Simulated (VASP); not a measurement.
# Se (P3_121) in VASP: a series of runs

Runs on Se. Level: PBEsol. Tasks: single point.

Everything below comes from runs of VASP 6.6.1. Logs are shortened: lines on timing, memory, paths and dates and some standing lists are left out, and cuts for length are marked.

## Step 1: The cell of the first run

It takes space group P3_121 (No. 152, trigonal). The conventional cell has a = 4.118 Å, b = 4.118 Å, c = 5.061 Å, α = 90.00°, β = 90.00°, γ = 120.00°. Within 3.3 Å of Se (site symmetry 2) lie 6 Se at 2.45 to 3.21 Å.

## Step 2: Single point, PBEsol (in-plane strain +0.02)

INCAR reads:

```
SYSTEM = Se
PREC     = Accurate       ! precision mode
ENCUT    = 500            ! plane-wave cutoff, eV
EDIFF    = 1E-6           ! SCF threshold, eV
ISMEAR   = 0              ! smearing method
SIGMA    = 0.01           ! smearing width, eV
LREAL    = .False.        ! projectors in reciprocal space
LASPH    = .True.         ! aspherical terms in the spheres
NELM     = 120            ! most SCF steps
ALGO     = Normal         ! electronic algorithm
ISIF     = 2              ! what is computed and relaxed
LWAVE    = .False.        ! write WAVECAR
LCHARG   = .False.        ! write CHGCAR
GGA      = PS             ! functional
NBANDS   = 16             ! bands
GGA_COMPAT= .False.
```

KPOINTS reads:

```
regular mesh
0
Gamma
  6 6 6
  0 0 0
```

POSCAR reads:

```
Se
1.0
    4.1184254301      0.0000000000      0.0000000000
   -2.0592127151      3.5666610461      0.0000000000
    0.0000000000      0.0000000000      5.0612318206
Se
3
Direct
    0.2487243637      0.0000000000      0.3333333333
    0.0000000000      0.2487243637      0.6666666667
    0.7512756363      0.7512756363      0.0000000000
```

Potentials or basis: VASP PAW PBE potentials, release 64 (Se).

Run with:

```
$ cat potpaw_PBE.64/Se/POTCAR > POTCAR
$ mpirun -np 1 vasp_std > vasp.out
```

OUTCAR:

```text
SYSTEM = Se
   PREC = Accurate
   ENCUT = 500
   EDIFF = 1E-6
   ISMEAR = 0
   LREAL = .False.
   LASPH = .True.
   NELM = 120
   ISIF = 2
   GGA = PS

 ion  position               nearest neighbor table
   1  0.249  0.000  0.333-   3 2.45   2 2.45
   2  0.000  0.249  0.667-   3 2.45   1 2.45
   3  0.751  0.751  0.000-   1 2.45   2 2.45

  LATTYP: Found a hexagonal cell.
 ALAT       =     4.1184254301
 C/A-ratio  =     1.2289239921

  Lattice vectors:

 A1 = (   4.1184254301,   0.0000000000,   0.0000000000)
 A2 = (  -2.0592127151,   3.5666610461,   0.0000000000)
 A3 = (   0.0000000000,   0.0000000000,   5.0612318206)

Analysis of symmetry for initial positions (statically):
=====================================================================
 Subroutine PRICEL returns:
 Original cell was already a primitive cell.

 Routine SETGRP: Setting up the symmetry group for a
 hexagonal supercell.

 Subroutine GETGRP returns: Found  6 space group operations
 (whereof  2 operations were pure point group operations)
 out of a pool of 24 trial point group operations.

The static configuration has the point symmetry C_2 .
 The point group associated with its full space group is D_3 .

Analysis of symmetry for dynamics (positions and initial velocities):
=====================================================================
 Subroutine PRICEL returns:
 Original cell was already a primitive cell.

 Routine SETGRP: Setting up the symmetry group for a
 hexagonal supercell.

 Subroutine GETGRP returns: Found  6 space group operations
 (whereof  2 operations were pure point group operations)
 out of a pool of 24 trial point group operations.

The dynamic configuration has the point symmetry C_2 .
 The point group associated with its full space group is D_3 .

 Subroutine INISYM returns: Found  6 space group operations
 (whereof  2 operations are pure point group operations),
 and found     1 'primitive' translations

----------------------------------------------------------------------------------------

                                     Primitive cell

  volume of cell :      74.3446

  direct lattice vectors                    reciprocal lattice vectors
     4.118425430  0.000000000  0.000000000     0.242811244  0.140187137  0.000000000
    -2.059212715  3.566661046  0.000000000     0.000000000  0.280374274  0.000000000
     0.000000000  0.000000000  5.061231821     0.000000000  0.000000000  0.197580359

  length of vectors
     4.118425430  4.118425430  5.061231821     0.280374274  0.280374274  0.197580359

  position of ions in fractional coordinates (direct lattice)
     0.248724364  0.000000000  0.333333333
     0.000000000  0.248724364  0.666666667
     0.751275636  0.751275636  0.000000000

  ion indices of the primitive-cell ions
   primitive index   ion index
                 1           1
                 2           2
                 3           3

----------------------------------------------------------------------------------------

 KPOINTS: regular mesh

Automatic generation of k-mesh.
 Grid dimensions read from file:
 generate k-points for:    6    6    6

 Generating k-lattice:

  Cartesian coordinates                     Fractional coordinates (reciprocal lattice)
     0.040468541  0.023364523  0.000000000     0.166666667  0.000000000  0.000000000
     0.000000000  0.046729046  0.000000000     0.000000000  0.166666667  0.000000000
     0.000000000  0.000000000  0.032930060     0.000000000  0.000000000  0.166666667

  Length of vectors
     0.046729046  0.046729046  0.032930060

  Shift w.r.t. Gamma in fractional coordinates (k-lattice)
     0.000000000  0.000000000  0.000000000

 Subroutine IBZKPT returns following result:
 ===========================================

 Found     34 irreducible k-points:

 Following reciprocal coordinates:
            Coordinates               Weight
  0.000000  0.000000  0.000000      1.000000
  0.166667  0.000000  0.000000      6.000000
  0.333333 -0.000000  0.000000      6.000000
  0.500000 -0.000000  0.000000      3.000000
  0.166667  0.166667  0.000000      6.000000
  0.333333  0.166667  0.000000     12.000000
[... 16 lines left out ...]
  0.500000 -0.000000  0.333333      6.000000
  0.166667  0.166667  0.333333     12.000000
 [... further k-points ...]
   k-points           NKPTS =     34   k-points in BZ     NKDIM =     34   number of bands    NBANDS=     16
   number of dos      NEDOS =    301   number of ions     NIONS =      3
   total plane-waves  NPLWV =  36000
   dimension x,y,z NGX =    30 NGY =   30 NGZ =   40
   dimension x,y,z NGXF=    60 NGYF=   60 NGZF=   80
   ions per type =               3
   NGX,Y,Z   is equivalent  to a cutoff of  12.11, 12.11, 13.14 a.u.
   NGXF,Y,Z  is equivalent  to a cutoff of  24.22, 24.22, 26.28 a.u.
 SYSTEM =  Se
   PREC   = accura    normal or accurate (medium, high low for compatibility)
   ISTART =      0    job   : 0-new  1-cont  2-samecut
   ICHARG =      2    charge: 1-file 2-atom 10-const
   ISPIN  =      1    spin polarized calculation?
   LNONCOLLINEAR =      F non collinear calculations
   LSORBIT =      F    spin-orbit coupling
   LASPH  =      T    aspherical Exc in radial PAW
   ENCUT  =  500.0 eV  36.75 Ry    6.06 a.u.   7.51  7.51  9.23*2*pi/ulx,y,z
   NELM   =    120;   NELMIN=  2; NELMDL= -5     # of ELM steps
   EDIFF  = 0.1E-05   stopping-criterion for ELM
   LREAL  =      F    real-space projection
   EDIFFG = 0.1E-04   stopping-criterion for IOM
   NSW    =      0    number of steps for IOM
   IBRION =     -1    ionic relax: 0-MD 1-quasi-New 2-CG
   NFREE  =      0    steps in history (QN), initial steepest desc. (CG)
   ISIF   =      2    stress and relaxation
   ISYM   =      2    0-nonsym 1-usesym 2-fastsym
   POTIM  = 0.5000    time-step for ionic-motion
   TEBEG  =    0.0;   TEEND  =   0.0 temperature during run
   PSTRESS=    0.0 pullay stress
   NELECT =      18.0000    total number of electrons
   NUPDOWN=      -1.0000    fix difference up-down
   EMIN   =  10.00;   EMAX   =-10.00  energy-range for DOS
   EFERMI =   0.00;   METHOD = LEGACY
   ISMEAR =     0;   SIGMA  =   0.01  broadening in eV -4-tet -1-fermi 0-gaus
   EFERMI_NEDOS =   21; number of points for ismear=-14 and -15
   IALGO  =     38    algorithm
   IMIX   =      4    mixing-type and parameters
     AMIX     =   0.40;   BMIX     =  1.00
     AMIX_MAG =   1.60;   BMIX_MAG =  1.00
  volume/ion in A,a.u.               =      24.78       167.23
  Fermi-wavevector in a.u.,A,eV,Ry     =   1.020350  1.928182 14.165222  1.041114
  Thomas-Fermi vector in A             =   2.153915
   LORBIT       =      0    0 simple, 1 ext, 2 COOP (PROOUT), +10 PAW based schemes
   GGA     = PS    functional components
   LHFCALC =     F    Hartree Fock is set to
   AEXX    =    0.0000 exact exchange contribution
   IVDW    =     0    specifies the selected vdW correction
   LEPSILON=     F    determine dielectric tensor
   LRPA    =     F    only Hartree local field effects (RPA)
 non-spin polarized calculation
 Gauss-broadening in eV      SIGMA  =   0.01
  energy-cutoff  :      500.00
  volume of cell :       74.34
 maximum number of plane-waves:      1914
   NGX = 15   NGY = 15   NGZ = 19

 number of electron      17.9999996 magnetization

 Free energy of the ion-electron system (eV)
  ---------------------------------------------------
  ext. energy  EPLUGINS =         0.00000000
  ---------------------------------------------------
  free energy    TOTEN  =       -11.55036943 eV

  energy without entropy =      -11.55036943  energy(sigma->0) =      -11.55036943

 E-fermi :   3.5239     XC(G=0):  -9.5587

 val. band max:        3.4628257055   @ k =   0.5000  -0.0000   0.5000
 cond. band min:       4.0947363401   @ k =   0.3333   0.3333   0.5000
 fundamental gap:      0.6319106346
 Fermi energy:         3.5238930274

 k-point     1 :       0.0000    0.0000    0.0000
  band No.  band energies     occupation
      1     -12.4457      2.00000
      2      -8.3913      2.00000
      3      -8.3913      2.00000
      4      -0.2797      2.00000
      5      -0.0293      2.00000
      6      -0.0293      2.00000
[... 8 lines left out ...]
     15      10.1341      0.00000
     16      11.7795      0.00000

 k-point     2 :       0.1667    0.0000    0.0000
  band No.  band energies     occupation
      1     -12.2725      2.00000
      2      -8.4990      2.00000
      3      -8.3612      2.00000
      4      -1.2006      2.00000
      5      -0.5884      2.00000
      6      -0.1472      2.00000
[... 8 lines left out ...]
     15      11.0863      0.00000
     16      11.7874      0.00000

 k-point     3 :       0.3333   -0.0000    0.0000
  band No.  band energies     occupation
      1     -11.8458      2.00000
      2      -8.8559      2.00000
      3      -8.2957      2.00000
      4      -1.8677      2.00000
      5      -1.1987      2.00000
      6      -0.4748      2.00000
[... 8 lines left out ...]
     15      12.2475      0.00000
     16      13.2299      0.00000

 k-point     4 :       0.5000   -0.0000    0.0000
  band No.  band energies     occupation
      1     -11.5605      2.00000
      2      -9.1383      2.00000
      3      -8.2604      2.00000
      4      -1.9150      2.00000
      5      -1.4489      2.00000
      6      -0.3565      2.00000
[... 8 lines left out ...]
     15      13.6902      0.00000
     16      14.0368      0.00000
[... 324 lines left out ...]
 k-point    22 :       0.0000    0.3333    0.3333
  band No.  band energies     occupation
      1     -11.3842      2.00000
      2     -10.1955      2.00000
      3      -7.3532      2.00000
      4      -2.3237      2.00000
      5      -1.2177      2.00000
      6      -0.3340      2.00000
[... 8 lines left out ...]
     15      12.0780      0.00000
     16      12.6675      0.00000

 k-point    23 :       0.5000   -0.0000    0.3333
  band No.  band energies     occupation
      1     -11.1521      2.00000
      2     -10.0352      2.00000
      3      -7.8078      2.00000
      4      -2.5740      2.00000
      5      -1.3372      2.00000
      6      -0.5335      2.00000
[... 8 lines left out ...]
     15      13.3422      0.00000
     16      13.5230      0.00000

 k-point    24 :       0.1667    0.1667    0.3333
  band No.  band energies     occupation
      1     -11.5041      2.00000
      2     -10.2194      2.00000
      3      -7.2331      2.00000
      4      -1.8165      2.00000
      5      -1.1600      2.00000
      6      -0.2422      2.00000
[... 8 lines left out ...]
     15      11.2400      0.00000
     16      11.8307      0.00000

 [... further k-points ...]

------------------------ aborting loop because EDIFF is reached ----------------------------------------

  FORCE on cell =-STRESS in cart. coord.  units (eV):
  Direction    XX          YY          ZZ          XY          YZ          ZX
  --------------------------------------------------------------------------------------
  -------------------------------------------------------------------------------------
  Total       -0.5476913     -0.5476913     -0.2657758      0.0000000      0.0000000      0.0000000
  in kB      -11.8031299    -11.8031299     -5.7276536      0.0000000      0.0000000      0.0000000
  external PRESSURE =      -9.7779711 kB  Pullay stress =       0.0000000 kB

 VOLUME and BASIS-vectors are now :
 -----------------------------------------------------------------------------
  energy-cutoff  :      500.00
  volume of cell :       74.34
      direct lattice vectors                 reciprocal lattice vectors
     4.118425430  0.000000000  0.000000000     0.242811244  0.140187137  0.000000000
    -2.059212715  3.566661046  0.000000000     0.000000000  0.280374274  0.000000000
     0.000000000  0.000000000  5.061231821     0.000000000  0.000000000  0.197580359

 POSITION                                       TOTAL-FORCE (eV/Angst)
 -----------------------------------------------------------------------------------
      1.02435      0.00000      1.68708        -0.151732      0.000000      0.000000
     -0.51218      0.88712      3.37415         0.075866     -0.131404     -0.000000
      1.54704      2.67955      0.00000         0.075866      0.131404      0.000000
 -----------------------------------------------------------------------------------
    total drift:                               -0.000000     -0.000000      0.000000

  FREE ENERGIE OF THE ION-ELECTRON SYSTEM (eV)
  ---------------------------------------------------
  free  energy   TOTEN  =       -11.5503694332 eV

  energy  without entropy=      -11.5503694332  energy(sigma->0) =      -11.55036943
```

Run time: 30 s. Hardware: 1 thread of Intel Xeon (Emerald Rapids), shared host; peak memory 0.19 GiB.

Results:

```
Free energy            : -11.5504 eV
Pressure               : -1.0 GPa
Largest force          : 0.152 eV/Å
Band gap on the k mesh : 0.63 eV (least direct gap 0.66 eV)
```

Forces on the atoms (eV/Å):
```
Se  -0.152  0.000  0.000
Se   0.076 -0.131  0.000
Se   0.076  0.131  0.000
```

Levels at points of the mesh, in eV from the valence-band top:
```tsv
k point	band 5	band 6	band 7	band 8	band 9	band 10	band 11	band 12	band 13	band 14
(0.00, 0.00, 0.00)	-3.49	-3.49	-1.93	-1.93	-0.58	1.46	1.46	1.89	6.33	6.33
(0.50, 0.00, 0.00)	-4.91	-3.82	-3.46	-1.45	-0.97	1.44	1.65	4.20	4.36	8.28
(0.00, 0.00, 0.50)	-3.18	-3.18	-1.44	-1.44	-1.34	0.78	0.78	0.93	5.73	6.85
(0.50, 0.00, 0.50)	-4.35	-4.25	-2.43	-1.89	0.00	1.44	2.55	2.86	6.00	7.39
```

Caveat: the cell differs from its parent crystal (in-plane strain +0.02); the PAW data sets were made with another functional, which shifts forces and pressure a little. A k mesh can miss the band edges.

(Continued in part 2 of 2.)
